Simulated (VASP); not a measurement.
# Al13In3N16 (an interface model) in VASP: single point with PBEsol

Aim: the single point of Al13In3N16 (an interface model) with PBEsol.

All numbers are computed with VASP 6.6.1; they aren't measurements. Logs are shortened: lines on timing, memory, paths and dates and some standing lists are left out, and cuts for length are marked.

## Step 1: The cell of the first run

The cell holds layers of an interface, 32 atoms: a = 3.537 Å, b = 3.537 Å, c = 33.386 Å, α = 90.00°, β = 90.00°, γ = 120.00°.

## Step 2: Single point, PBEsol

The input, INCAR:

```
ALGO = Normal
EDIFF = 1E-6
ENCUT = 520
GGA = PS
GGA_COMPAT = F
ISIF = 2
ISMEAR = -1
LASPH = T
LCHARG = F
LREAL = Auto
LWAVE = F
NBANDS = 101
NELM = 120
PREC = Accurate
SIGMA = 0.05
```

The input, KPOINTS:

```
k-points
0
Gamma
  6 6 1
```

The input, POSCAR:

```
Al13In3N16
1.0
    3.5369287890      0.0000002887      0.0000000000
   -1.7684646445      3.0630700384      0.0000000000
    0.0000000000      0.0000000000     33.3855917799
Al In N
13 3 16
Direct
    0.6666670000      0.3333330000      0.0550920000
    0.6666670000      0.3333330000      0.1730340000
    0.6666670000      0.3333330000      0.2906790000
    0.6666670000      0.3333330000      0.4082970000
    0.6666670000      0.3333330000      0.5259140000
    0.6666670000      0.3333330000      0.6435590000
    0.6666670000      0.3333330000      0.7615010000
    0.3333330000      0.6666670000      0.1143400000
    0.3333330000      0.6666670000      0.2318780000
    0.3333330000      0.6666670000      0.3494890000
    0.3333330000      0.6666670000      0.4671040000
    0.3333330000      0.6666670000      0.5847150000
    0.3333330000      0.6666670000      0.7022530000
    0.6666670000      0.3333330000      0.9083010000
    0.3333330000      0.6666670000      0.8304300000
    0.3333330000      0.6666670000      0.9861620000
    0.3333330000      0.6666670000      0.0554190000
    0.3333330000      0.6666670000      0.1730830000
    0.3333330000      0.6666670000      0.2906800000
    0.3333330000      0.6666670000      0.4082940000
    0.3333330000      0.6666670000      0.5259080000
    0.3333330000      0.6666670000      0.6435040000
    0.3333330000      0.6666670000      0.7611660000
    0.3333330000      0.6666670000      0.9082840000
    0.6666670000      0.3333330000      0.1141780000
    0.6666670000      0.3333330000      0.2318650000
    0.6666670000      0.3333330000      0.3494860000
    0.6666670000      0.3333330000      0.4671020000
    0.6666670000      0.3333330000      0.5847230000
    0.6666670000      0.3333330000      0.7024080000
    0.6666670000      0.3333330000      0.8269730000
    0.6666670000      0.3333330000      0.9896010000
```

Potentials or basis: VASP PAW PBE potentials, release 64 (Al, In_d, N).

Launch:

```console
$ cat potpaw_PBE.64/Al/POTCAR potpaw_PBE.64/In_d/POTCAR potpaw_PBE.64/N/POTCAR > POTCAR
$ mpirun -np 1 vasp_std > vasp.out
```

OUTCAR:

```text
EDIFF = 1E-6
   ENCUT = 520
   GGA = PS
   ISIF = 2
   ISMEAR = -1
   LASPH = T
   LREAL = Auto
   NELM = 120
   PREC = Accurate

 ion  position               nearest neighbor table
   1  0.667  0.333  0.055-  25 1.97  17 2.04  17 2.04  17 2.04  32 2.19   8 2.84   8 2.84   8 2.84
                            16 3.08  16 3.08  16 3.08
   2  0.667  0.333  0.173-  26 1.96  25 1.96  18 2.04  18 2.04  18 2.04   8 2.83   8 2.83   8 2.83
                             9 2.83   9 2.83   9 2.83
   3  0.667  0.333  0.291-  27 1.96  26 1.96  19 2.04  19 2.04  19 2.04   9 2.83   9 2.83   9 2.83
                            10 2.83  10 2.83  10 2.83
   4  0.667  0.333  0.408-  28 1.96  27 1.96  20 2.04  20 2.04  20 2.04  11 2.83  11 2.83  11 2.83
                            10 2.83  10 2.83  10 2.83
   5  0.667  0.333  0.526-  29 1.96  28 1.96  21 2.04  21 2.04  21 2.04  12 2.83  12 2.83  12 2.83
                            11 2.83  11 2.83  11 2.83
   6  0.667  0.333  0.644-  29 1.96  30 1.96  22 2.04  22 2.04  22 2.04  13 2.83  13 2.83  13 2.83
                            12 2.83  12 2.83  12 2.83
   7  0.667  0.333  0.762-  30 1.97  23 2.04  23 2.04  23 2.04  31 2.19  13 2.84  13 2.84  13 2.84
                            15 3.08  15 3.08  15 3.08
   8  0.333  0.667  0.114-  18 1.96  17 1.97  25 2.04  25 2.04  25 2.04   2 2.83   2 2.83   2 2.83
                             1 2.84   1 2.84   1 2.84
   9  0.333  0.667  0.232-  18 1.96  19 1.96  26 2.04  26 2.04  26 2.04   3 2.83   3 2.83   3 2.83
                             2 2.83   2 2.83   2 2.83
  10  0.333  0.667  0.349-  20 1.96  19 1.96  27 2.04  27 2.04  27 2.04   4 2.83   4 2.83   4 2.83
                             3 2.83   3 2.83   3 2.83
  11  0.333  0.667  0.467-  21 1.96  20 1.96  28 2.04  28 2.04  28 2.04   4 2.83   4 2.83   4 2.83
                             5 2.83   5 2.83   5 2.83
  12  0.333  0.667  0.585-  22 1.96  21 1.96  29 2.04  29 2.04  29 2.04   5 2.83   5 2.83   5 2.83
                             6 2.83   6 2.83   6 2.83
  13  0.333  0.667  0.702-  22 1.96  23 1.97  30 2.04  30 2.04  30 2.04   6 2.83   6 2.83   6 2.83
                             7 2.84   7 2.84   7 2.84
  14  0.667  0.333  0.908-  24 2.04  24 2.04  24 2.04  32 2.71  31 2.72  16 3.31  16 3.31  16 3.31
                            15 3.31  15 3.31  15 3.31
  15  0.333  0.667  0.830-  31 2.05  31 2.05  31 2.05  23 2.31  24 2.60   7 3.08   7 3.08   7 3.08
                            14 3.31  14 3.31  14 3.31
  16  0.333  0.667  0.986-  32 2.05  32 2.05  32 2.05  17 2.31  24 2.60   1 3.08   1 3.08   1 3.08
                            14 3.31  14 3.31  14 3.31
  17  0.333  0.667  0.055-   8 1.97   1 2.04   1 2.04   1 2.04  16 2.31
  18  0.333  0.667  0.173-   8 1.96   9 1.96   2 2.04   2 2.04   2 2.04
  19  0.333  0.667  0.291-   9 1.96  10 1.96   3 2.04   3 2.04   3 2.04
  20  0.333  0.667  0.408-  10 1.96  11 1.96   4 2.04   4 2.04   4 2.04
  21  0.333  0.667  0.526-  11 1.96  12 1.96   5 2.04   5 2.04   5 2.04
  22  0.333  0.667  0.644-  13 1.96  12 1.96   6 2.04   6 2.04   6 2.04
[... 8 lines left out ...]
  31  0.667  0.333  0.827-  15 2.05  15 2.05  15 2.05   7 2.19  14 2.72
  32  0.667  0.333  0.990-  16 2.05  16 2.05  16 2.05   1 2.19  14 2.71

  LATTYP: Found a hexagonal cell.
 ALAT       =     3.5369287890
 C/A-ratio  =     9.4391472861

  Lattice vectors:

 A1 = (   3.5369287890,   0.0000002887,   0.0000000000)
 A2 = (  -1.7684646445,   3.0630700384,   0.0000000000)
 A3 = (   0.0000000000,   0.0000000000,  33.3855917799)

Analysis of symmetry for initial positions (statically):
=====================================================================
 Subroutine PRICEL returns:
 Original cell was already a primitive cell.

 Routine SETGRP: Setting up the symmetry group for a
 hexagonal supercell.

 Subroutine GETGRP returns: Found  6 space group operations
 (whereof  6 operations were pure point group operations)
 out of a pool of 24 trial point group operations.

The static configuration has the point symmetry C_3v.

Analysis of symmetry for dynamics (positions and initial velocities):
=====================================================================
 Subroutine PRICEL returns:
 Original cell was already a primitive cell.

 Routine SETGRP: Setting up the symmetry group for a
 hexagonal supercell.

 Subroutine GETGRP returns: Found  6 space group operations
 (whereof  6 operations were pure point group operations)
 out of a pool of 24 trial point group operations.

The dynamic configuration has the point symmetry C_3v.

 Subroutine INISYM returns: Found  6 space group operations
 (whereof  6 operations are pure point group operations),
 and found     1 'primitive' translations

----------------------------------------------------------------------------------------

                                     Primitive cell

  volume of cell :     361.6949

  direct lattice vectors                    reciprocal lattice vectors
     3.536928789  0.000000289  0.000000000     0.282731153  0.163234938  0.000000000
    -1.768464645  3.063070038  0.000000000    -0.000000027  0.326469829  0.000000000
     0.000000000  0.000000000 33.385591780     0.000000000  0.000000000  0.029953041

  length of vectors
     3.536928789  3.536928789 33.385591780     0.326469829  0.326469829  0.029953041

  position of ions in fractional coordinates (direct lattice)
     0.666667000  0.333333000  0.055092000
     0.666667000  0.333333000  0.173034000
     0.666667000  0.333333000  0.290679000
     0.666667000  0.333333000  0.408297000
     0.666667000  0.333333000  0.525914000
     0.666667000  0.333333000  0.643559000
[... 24 lines left out ...]
     0.666667000  0.333333000  0.826973000
     0.666667000  0.333333000  0.989601000

  ion indices of the primitive-cell ions
   primitive index   ion index
                 1           1
                 2           2
                 3           3
                 4           4
                 5           5
                 6           6
[... 24 lines left out ...]
                31          31
                32          32

----------------------------------------------------------------------------------------

 KPOINTS: k-points

Automatic generation of k-mesh.
 Grid dimensions read from file:
 generate k-points for:    6    6    1

 Generating k-lattice:

  Cartesian coordinates                     Fractional coordinates (reciprocal lattice)
     0.047121859  0.027205823  0.000000000     0.166666667 -0.000000000  0.000000000
    -0.000000004  0.054411638  0.000000000     0.000000000  0.166666667  0.000000000
     0.000000000  0.000000000  0.029953041     0.000000000  0.000000000  1.000000000

  Length of vectors
     0.054411638  0.054411638  0.029953041

  Shift w.r.t. Gamma in fractional coordinates (k-lattice)
     0.000000000  0.000000000  0.000000000

 Subroutine IBZKPT returns following result:
 ===========================================

 Found      7 irreducible k-points:

 Following reciprocal coordinates:
            Coordinates               Weight
  0.000000  0.000000  0.000000      1.000000
  0.166667 -0.000000  0.000000      6.000000
  0.333333 -0.000000  0.000000      6.000000
  0.500000 -0.000000  0.000000      3.000000
  0.166667  0.166667  0.000000      6.000000
  0.333333  0.166667  0.000000     12.000000
  0.333333  0.333333  0.000000      2.000000
   k-points           NKPTS =      7   k-points in BZ     NKDIM =      7   number of bands    NBANDS=    101
   number of dos      NEDOS =    301   number of ions     NIONS =     32
   total plane-waves  NPLWV = 196000
   dimension x,y,z NGX =    28 NGY =   28 NGZ =  250
   dimension x,y,z NGXF=    56 NGYF=   56 NGZF=  500
   ions per type =              13   3  16
   NGX,Y,Z   is equivalent  to a cutoff of  13.16, 13.16, 12.45 a.u.
   NGXF,Y,Z  is equivalent  to a cutoff of  26.32, 26.32, 24.90 a.u.
 SYSTEM =  unknown system
   PREC   = accura    normal or accurate (medium, high low for compatibility)
   ISTART =      0    job   : 0-new  1-cont  2-samecut
   ICHARG =      2    charge: 1-file 2-atom 10-const
   ISPIN  =      1    spin polarized calculation?
   LNONCOLLINEAR =      F non collinear calculations
   LSORBIT =      F    spin-orbit coupling
   LASPH  =      T    aspherical Exc in radial PAW
   ENCUT  =  520.0 eV  38.22 Ry    6.18 a.u.   6.58  6.58 62.08*2*pi/ulx,y,z
   NELM   =    120;   NELMIN=  2; NELMDL= -5     # of ELM steps
   EDIFF  = 0.1E-05   stopping-criterion for ELM
   LREAL  =      T    real-space projection
   EDIFFG = 0.1E-04   stopping-criterion for IOM
   NSW    =      0    number of steps for IOM
   IBRION =     -1    ionic relax: 0-MD 1-quasi-New 2-CG
   NFREE  =      0    steps in history (QN), initial steepest desc. (CG)
   ISIF   =      2    stress and relaxation
   ISYM   =      2    0-nonsym 1-usesym 2-fastsym
   POTIM  = 0.5000    time-step for ionic-motion
   TEBEG  =    0.0;   TEEND  =   0.0 temperature during run
   PSTRESS=    0.0 pullay stress
   NELECT =     158.0000    total number of electrons
   NUPDOWN=      -1.0000    fix difference up-down
   EMIN   =  10.00;   EMAX   =-10.00  energy-range for DOS
   EFERMI =   0.00;   METHOD = LEGACY
   ISMEAR =    -1;   SIGMA  =   0.05  broadening in eV -4-tet -1-fermi 0-gaus
   EFERMI_NEDOS =   21; number of points for ismear=-14 and -15
   IALGO  =     38    algorithm
   IMIX   =      4    mixing-type and parameters
     AMIX     =   0.40;   BMIX     =  1.00
     AMIX_MAG =   1.60;   BMIX_MAG =  1.00
  volume/ion in A,a.u.               =      11.30        76.28
  Fermi-wavevector in a.u.,A,eV,Ry     =   1.242166  2.347354 20.993478  1.542977
  Thomas-Fermi vector in A             =   2.376533
   LORBIT       =      0    0 simple, 1 ext, 2 COOP (PROOUT), +10 PAW based schemes
   GGA     = PS    functional components
   LHFCALC =     F    Hartree Fock is set to
   AEXX    =    0.0000 exact exchange contribution
   IVDW    =     0    specifies the selected vdW correction
   LEPSILON=     F    determine dielectric tensor
   LRPA    =     F    only Hartree local field effects (RPA)
 non-spin polarized calculation
  energy-cutoff  :      520.00
  volume of cell :      361.69
 maximum number of plane-waves:      9857
 NGX is ok and might be reduce to    28
   NGX = 13   NGY = 13   NGZ =125

 number of electron     158.0000019 magnetization

 Free energy of the ion-electron system (eV)
  ---------------------------------------------------
  ext. energy  EPLUGINS =         0.00000000
  ---------------------------------------------------
  free energy    TOTEN  =      -231.51342118 eV

  energy without entropy =     -231.51341318  energy(sigma->0) =     -231.51341718

 E-fermi :   7.3023     XC(G=0): -11.1136

 val. band max:        6.7964784446   @ k =   0.3333   0.3333   0.0000
 cond. band min:       7.7499083041   @ k =   0.0000   0.0000   0.0000
 fundamental gap:      0.9534298595
 Fermi energy:         7.3022940672

 k-point     1 :       0.0000    0.0000    0.0000
  band No.  band energies     occupation
      1      -9.2489      2.00000
      2      -8.9278      2.00000
      3      -8.8457      2.00000
      4      -8.8252      2.00000
      5      -8.7259      2.00000
      6      -8.5979      2.00000
[... 647 lines left out ...]
     90      13.3643      0.00000
     91      13.5374      0.00000
 [bands above 91 left out]

------------------------ aborting loop because EDIFF is reached ----------------------------------------

  FORCE on cell =-STRESS in cart. coord.  units (eV):
  Direction    XX          YY          ZZ          XY          YZ          ZX
  --------------------------------------------------------------------------------------
  -------------------------------------------------------------------------------------
  Total      -23.3887092    -23.3887092      0.0552385     -0.0000000      0.0000000      0.0000000
  in kB     -103.6035158   -103.6035158      0.2446867     -0.0000000      0.0000000      0.0000000
  external PRESSURE =     -68.9874483 kB  Pullay stress =       0.0000000 kB

 VOLUME and BASIS-vectors are now :
 -----------------------------------------------------------------------------
  energy-cutoff  :      520.00
  volume of cell :      361.69
      direct lattice vectors                 reciprocal lattice vectors
     3.536928789  0.000000289  0.000000000     0.282731153  0.163234938  0.000000000
    -1.768464645  3.063070038  0.000000000    -0.000000027  0.326469829  0.000000000
     0.000000000  0.000000000 33.385591780     0.000000000  0.000000000  0.029953041

 POSITION                                       TOTAL-FORCE (eV/Angst)
 -----------------------------------------------------------------------------------
      1.76847      1.02102      1.83928        -0.000000      0.000000     -0.002385
      1.76847      1.02102      5.77684        -0.000000      0.000000      0.000031
      1.76847      1.02102      9.70449        -0.000000      0.000000      0.001796
      1.76847      1.02102     13.63124        -0.000000      0.000000      0.004198
      1.76847      1.02102     17.55795         0.000000      0.000000     -0.001606
      1.76847      1.02102     21.48560         0.000000      0.000000      0.000823
[... 24 lines left out ...]
      1.76847      1.02102     27.60898        -0.000000     -0.000000      0.005292
      1.76847      1.02102     33.03842        -0.000000      0.000000     -0.003538
 -----------------------------------------------------------------------------------
    total drift:                                0.000966     -0.000558     -0.020091

  FREE ENERGIE OF THE ION-ELECTRON SYSTEM (eV)
  ---------------------------------------------------
  free  energy   TOTEN  =      -231.5134211791 eV

  energy  without entropy=     -231.5134131832  energy(sigma->0) =     -231.51341718
```

Wall time 6.7 min (1 thread of Oxide Virtual Turin-like, shared host); peak memory 0.51 GiB.

Results:

| Item | Value |
| --- | --- |
| Free energy | -231.5134 eV |
| Pressure | -6.9 GPa |
| Largest force | 0.020 eV/Å |
| Band gap on the k mesh | 0.95 eV (least direct gap 1.11 eV) |

Forces in eV/Å, atoms in the order of the input:
```
Al   0.000  0.000 -0.002
Al   0.000  0.000  0.000
Al   0.000  0.000  0.002
Al   0.000  0.000  0.004
Al   0.000  0.000 -0.002
Al   0.000  0.000  0.001
Al   0.000  0.000  0.001
Al   0.000  0.000  0.000
Al   0.000  0.000 -0.002
Al   0.000  0.000 -0.002
Al   0.000  0.000  0.002
Al   0.000  0.000  0.001
Al   0.000  0.000 -0.004
In   0.000  0.000  0.013
In   0.000  0.000 -0.007
In   0.000  0.000 -0.020
N    0.000  0.000  0.008
N    0.000  0.000  0.001
N    0.000  0.000  0.000
N    0.000  0.000  0.001
N    0.000  0.000  0.001
N    0.000  0.000  0.000
N    0.000  0.000 -0.006
N    0.000  0.000  0.001
N    0.000  0.000  0.003
N    0.000  0.000  0.001
N    0.000  0.000  0.002
N    0.000  0.000  0.000
N    0.000  0.000  0.001
N    0.000  0.000  0.000
N    0.000  0.000  0.005
N    0.000  0.000 -0.004
```

Levels at points of the mesh, in eV from the valence-band top:
```
           k point  band 77  band 78  band 79  band 80  band 81  band 82
(0.00, 0.00, 0.00)    -0.44    -0.44    -0.15     0.95     2.11     2.47
(0.50, 0.00, 0.00)    -0.49    -0.44    -0.25     3.33     3.83     3.89
```

Caveat: the PAW data sets were made with another functional, which shifts forces and pressure a little; spin-orbit coupling is left out, which moves the levels of the heavy elements.
